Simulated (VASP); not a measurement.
# C (Fd-3m) in VASP: vibrations by perturbation theory with LDA

Aim: the vibrations by perturbation theory of C with LDA.

Everything below comes from runs of VASP 6.6.1. Logs are shortened: lines on timing, memory, paths and dates and some standing lists are left out, and cuts for length are marked.

**1. The cell of the first run**

Symmetry: Fd-3m, No. 227, cubic system. The conventional cell has a = 3.531 Å, b = 3.531 Å, c = 3.531 Å, α = 90.00°, β = 90.00°, γ = 90.00°. C (site symmetry -43m) has 4 C at 1.53 Å within 2.0 Å.

**2. Vibrations by perturbation theory, LDA**

INCAR reads:

```
SYSTEM = C
PREC     = Accurate       ! precision mode
ENCUT    = 600            ! plane-wave cutoff, eV
EDIFF    = 1E-8           ! SCF threshold, eV
ISMEAR   = 0              ! smearing method
SIGMA    = 0.01           ! smearing width, eV
LREAL    = .False.        ! projectors in reciprocal space
LASPH    = .True.         ! aspherical terms in the spheres
NELM     = 120            ! most SCF steps
ALGO     = Normal         ! electronic algorithm
ISIF     = 2              ! what is computed and relaxed
LWAVE    = .False.        ! write WAVECAR
LCHARG   = .False.        ! write CHGCAR
NBANDS   = 11             ! bands
IBRION   = 8              ! ionic algorithm
NSW      = 1              ! ionic steps
LEPSILON = .True.         ! dielectric tensor by DFPT
GGA_COMPAT= .False.
```

KPOINTS reads:

```
regular mesh
0
Gamma
  16 16 16
  0 0 0
```

POSCAR reads:

```
C
1.0
    0.0000000000      1.7657489861      1.7657489861
    1.7657489861      0.0000000000      1.7657489861
    1.7657489861      1.7657489861      0.0000000000
C
2
Direct
    0.5000000000      0.5000000000      0.5000000000
    0.7500000000      0.7500000000      0.7500000000
```

Potentials or basis: VASP PAW LDA potentials, release 64 (C).

Started as:

```
cat potpaw_LDA.64/C/POTCAR > POTCAR
mpirun -np 1 vasp_std > vasp.out
```

OUTCAR:

```text
SYSTEM = C
   PREC = Accurate
   ENCUT = 600
   EDIFF = 1E-8
   ISMEAR = 0
   LREAL = .False.
   LASPH = .True.
   NELM = 120
   ISIF = 2
   IBRION = 8
   NSW = 1
   LEPSILON = .True.

 ion  position               nearest neighbor table
   1  0.500  0.500  0.500-   2 1.53   2 1.53   2 1.53   2 1.53
   2  0.750  0.750  0.750-   1 1.53   1 1.53   1 1.53   1 1.53

  LATTYP: Found a face centered cubic cell.
 ALAT       =     3.5314979722

  Lattice vectors:

 A1 = (   0.0000000000,   1.7657489861,   1.7657489861)
 A2 = (   1.7657489861,   0.0000000000,   1.7657489861)
 A3 = (   1.7657489861,   1.7657489861,   0.0000000000)

Analysis of symmetry for initial positions (statically):
=====================================================================
 Subroutine PRICEL returns:
 Original cell was already a primitive cell.

 Routine SETGRP: Setting up the symmetry group for a
 face centered cubic supercell.

 Subroutine GETGRP returns: Found 48 space group operations
 (whereof 24 operations were pure point group operations)
 out of a pool of 48 trial point group operations.

The static configuration has the point symmetry T_d .
 The point group associated with its full space group is O_h .

Analysis of symmetry for dynamics (positions and initial velocities):
=====================================================================
 Subroutine PRICEL returns:
 Original cell was already a primitive cell.

 Routine SETGRP: Setting up the symmetry group for a
 face centered cubic supercell.

 Subroutine GETGRP returns: Found 48 space group operations
 (whereof 24 operations were pure point group operations)
 out of a pool of 48 trial point group operations.

The dynamic configuration has the point symmetry T_d .
 The point group associated with its full space group is O_h .

 Subroutine INISYM returns: Found 48 space group operations
 (whereof 24 operations are pure point group operations),
 and found     1 'primitive' translations

----------------------------------------------------------------------------------------

                                     Primitive cell

  volume of cell :      11.0107

  direct lattice vectors                    reciprocal lattice vectors
     0.000000000  1.765748986  1.765748986    -0.283165956  0.283165956  0.283165956
     1.765748986  0.000000000  1.765748986     0.283165956 -0.283165956  0.283165956
     1.765748986  1.765748986  0.000000000     0.283165956  0.283165956 -0.283165956

  length of vectors
     2.497146164  2.497146164  2.497146164     0.490457823  0.490457823  0.490457823

  position of ions in fractional coordinates (direct lattice)
     0.500000000  0.500000000  0.500000000
     0.750000000  0.750000000  0.750000000

  ion indices of the primitive-cell ions
   primitive index   ion index
                 1           1
                 2           2

----------------------------------------------------------------------------------------

 KPOINTS: regular mesh

Automatic generation of k-mesh.
[... 482 lines left out ...]

 HEAD OF MICROSCOPIC STATIC DIELECTRIC TENSOR (INDEPENDENT PARTICLE, excluding Hartree and local field effects)
 ------------------------------------------------------
           5.936128    -0.000000    -0.000000
           0.000000     5.936128     0.000000
          -0.000000     0.000000     5.936128
 ------------------------------------------------------

 Free energy of the ion-electron system (eV)
  ---------------------------------------------------
  ---------------------------------------------------
  free energy    TOTEN  =        -0.15316503 eV

  energy without entropy =       -0.15316503

------------------------ aborting loop because EDIFF is reached ----------------------------------------

--------------------------------------- Ionic step        2  -------------------------------------------

------------------------ aborting loop because EDIFF is reached ----------------------------------------

--------------------------------------- Ionic step        3  -------------------------------------------

------------------------ aborting loop because EDIFF is reached ----------------------------------------

 PIEZOELECTRIC TENSOR FIELD DIRECTION 3  (e Angst)
 -----------------------------------------------------------------------------
    -0.00020 -0.00000  0.00000           ( -0.00001  0.00000  0.00000)
    -0.00000 -0.00020  0.00000           (  0.00000 -0.00001  0.00000)
     0.00000  0.00000 -0.00004           (  0.00000  0.00000 -0.00001)

 PIEZOELECTRIC TENSOR FIELD DIRECTION 3  (C/m^2)
 -----------------------------------------------------------------------------
    -0.00028 -0.00000  0.00000
    -0.00000 -0.00028  0.00000
     0.00000  0.00000 -0.00006

--------------------------------------- Ionic step        4  -------------------------------------------

 Free energy of the ion-electron system (eV)
  ---------------------------------------------------
  ---------------------------------------------------
  free energy    TOTEN  =        -0.11152321 eV

  energy without entropy =       -0.11152321

------------------------ aborting loop because EDIFF is reached ----------------------------------------

 INTERNAL STRAIN TENSOR  FOR ION    1  DIRECTION 1   (eV/Angst):
 -----------------------------------------------------------------------------
     0.00273  0.00000  0.00000
     0.00000 -0.00100  4.23804
     0.00000  4.23804 -0.00100

 MACROSCOPIC STATIC DIELECTRIC TENSOR (including local field effects in DFT)
 ------------------------------------------------------
           5.760374    -0.000000     0.000000
           0.000000     5.760374    -0.000000
          -0.000000     0.000000     5.760374
 ------------------------------------------------------

 PIEZOELECTRIC TENSOR (including local field effects)  for field in x, y, z        (e  Angst)
          XX          YY          ZZ          XY          YZ          ZX
  --------------------------------------------------------------------------------
  x    -0.00000     0.00000     0.00000     0.00000     0.00000     0.00000
  y     0.00000     0.00000    -0.00000     0.00000     0.00000     0.00000
  z     0.00000     0.00000     0.00000    -0.00000     0.00000     0.00000

 PIEZOELECTRIC TENSOR (including local field effects)  for field in x, y, z        (C/m^2)
          XX          YY          ZZ          XY          YZ          ZX
  --------------------------------------------------------------------------------
  x    -0.00000     0.00000     0.00000     0.00000     0.00000     0.00000
  y     0.00000     0.00000    -0.00000     0.00000     0.00000     0.00000
  z     0.00000     0.00000     0.00000    -0.00000     0.00000     0.00000

 BORN EFFECTIVE CHARGES (including local field effects) (in |e|, cummulative output)
 ---------------------------------------------------------------------------------
 ion    1
    1     0.00000     0.00000     0.00000
    2     0.00000     0.00000     0.00000
    3    -0.00000     0.00000     0.00000
 ion    2
    1    -0.00000     0.00000     0.00000
    2     0.00000    -0.00000     0.00000
    3     0.00000     0.00000    -0.00000

 INTERNAL STRAIN TENSOR FOR ION    2 for displacements in x,y,z  (eV/Angst):
          X           Y           Z          XY          YZ          ZX
  --------------------------------------------------------------------------------
  x    -0.00000     0.00000     0.00000    -0.00000    -4.23804     0.00000
  y     0.00000     0.00000     0.00000    -0.00000    -0.00000    -4.23804
  z     0.00000     0.00000    -0.00000    -4.23804     0.00000    -0.00000

 SECOND DERIVATIVES (NOT SYMMETRIZED)
 ------------------------------------
               1X          1Y          1Z          2X          2Y          2Z
  1X   -38.880741    0.000000    0.000000   38.880741    0.000000    0.000000
  1Y     0.000000  -38.880741    0.000000    0.000000   38.880741    0.000000
  1Z     0.000000    0.000000  -38.880741    0.000000    0.000000   38.880741
  2X    38.880741    0.000000    0.000000  -38.880741    0.000000    0.000000
  2Y     0.000000   38.880741    0.000000    0.000000  -38.880741    0.000000
  2Z     0.000000    0.000000   38.880741    0.000000    0.000000  -38.880741

 Eigenvectors and eigenvalues of the dynamical matrix
 ----------------------------------------------------

   1 f  =   39.778042 THz   249.932811 2PiTHz 1326.852670 cm-1   164.508691 meV
             X         Y         Z           dx          dy          dz
      1.765749  1.765749  1.765749     0.000000   -0.707107    0.000000
      2.648623  2.648623  2.648623     0.000000    0.707107    0.000000
[... 21 lines left out ...]
   6 f  =    0.000000 THz     0.000000 2PiTHz    0.000000 cm-1     0.000000 meV
             X         Y         Z           dx          dy          dz
      1.765749  1.765749  1.765749     0.000000    0.000000    0.707107
      2.648623  2.648623  2.648623     0.000000    0.000000    0.707107

--------------------------------------------------------------------------------------------------------

 MACROSCOPIC STATIC DIELECTRIC TENSOR IONIC CONTRIBUTION
 ------------------------------------------------------
           0.000000     0.000000    -0.000000
           0.000000     0.000000     0.000000
          -0.000000     0.000000     0.000000
 ------------------------------------------------------

 ELASTIC MODULI CONTR FROM IONIC RELAXATION (kBar)
 Direction    XX          YY          ZZ          XY          YZ          ZX
 --------------------------------------------------------------------------------
 XX          -0.0000      0.0000      0.0000     -0.0000     -0.0000      0.0000
 YY           0.0000     -0.0000      0.0000      0.0000      0.0000      0.0000
 ZZ           0.0000      0.0000     -0.0000     -0.0000      0.0000     -0.0000
 XY          -0.0000      0.0000     -0.0000    -67.2185      0.0000     -0.0000
 YZ          -0.0000      0.0000      0.0000      0.0000    -67.2185      0.0000
 ZX           0.0000      0.0000     -0.0000     -0.0000     -0.0000    -67.2185
 --------------------------------------------------------------------------------

 PIEZOELECTRIC TENSOR IONIC CONTR  for field in x, y, z        (C/m^2)
          XX          YY          ZZ          XY          YZ          ZX
  --------------------------------------------------------------------------------
  x     0.00000     0.00000     0.00000     0.00000     0.00000    -0.00000
  y     0.00000    -0.00000     0.00000     0.00000     0.00000     0.00000
  z    -0.00000     0.00000     0.00000     0.00000    -0.00000     0.00000
```

Wall time 3.2 min (1 thread of Intel Xeon 8481C, shared host); peak memory 0.29 GiB.

Results:

```
Electronic dielectric tensor (diagonal) : 5.76
Born charges (mean of the diagonal)     : C +0.00 e
Highest phonon frequency at Γ           : 1327 cm⁻¹
```

Phonon frequencies in cm⁻¹ (negative: imaginary):
| q point | frequencies |
| --- | --- |
| (0.000, 0.000, 0.000) | 0 0 0 1327 1327 1327 |

Electronic dielectric tensor:
```
5.76 0.00 0.00
0.00 5.76 0.00
0.00 0.00 5.76
```

Born effective charge tensors (e):
atom 1, C
```
0.00 0.00 0.00
0.00 0.00 0.00
0.00 0.00 0.00
```
atom 2, C
```
0.00 0.00 0.00
0.00 0.00 0.00
0.00 0.00 0.00
```
